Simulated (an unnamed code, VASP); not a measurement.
BeCl3 in VASP and in the unnamed code

```
CELL_PARAMETERS angstrom
0.00000 3.38901 3.38901
3.38901 0.00000 3.38901
3.38901 3.38901 0.00000
ATOMIC_POSITIONS crystal
Be 0.00000 0.00000 0.00000
Cl 0.25000 0.25000 0.25000
Cl 0.75000 0.75000 0.75000
Cl 0.50000 0.50000 0.50000
```

Change from the starting cell: species swapped into the Mn3Si type (Fm-3m, No. 225).

Alike in both runs: task relaxation of cell and atoms; functional PBE; k mesh 12 × 12 × 12; occupations gaussian, width 0.1 eV; no spin polarisation.

|  | VASP | unnamed code |
| --- | --- | --- |
| version | VASP 6.6.1 | unnamed code |
| potentials or method | VASP PAW PBE potentials, release 64 (Be, Cl) | scalar-relativistic, plane waves, PAW |
| plane-wave cutoff (eV) | 600 | 420 |
| valence electrons in the cell | 23 | 23 |

The unnamed code gave:

```
gap on the k mesh at the Fermi level, each at its own relaxed structure (eV)  : none
relaxed volume (Å³/atom)                                                      : 18.17
relaxed length of the cell vector where the two differ most in proportion (Å) : 4.685
```

**Question.** Estimate VASP's values.

**Answer.** gap on the k mesh at the Fermi level, each at its own relaxed structure (eV): none; relaxed volume (Å³/atom): 18.17; relaxed length of the cell vector where the two differ most in proportion (Å): 4.684.

A gap of «none» marks a metal or a gap that the smearing closes.

Cost of the runs:

|  | VASP | unnamed code |
| --- | --- | --- |
| wall time | not given | 13 s |
| run on | 1 core | 1 thread |
| processor | AMD EPYC 9R45 (Zen 5) | Intel Xeon 6975P-C (Granite Rapids) |
| launch command | `mpirun -np 1 vasp_std > vasp.out` | `dft run input.yaml --threads 1 --pin off --max-ram 2048MiB --backend cpu --events-out ev --progress --plain --runs-dir out` |

Each run was timed once on a host shared with other jobs, which can slow it. The unnamed code's time covers its whole relaxation, of 5 steps. The unnamed code was a development build.
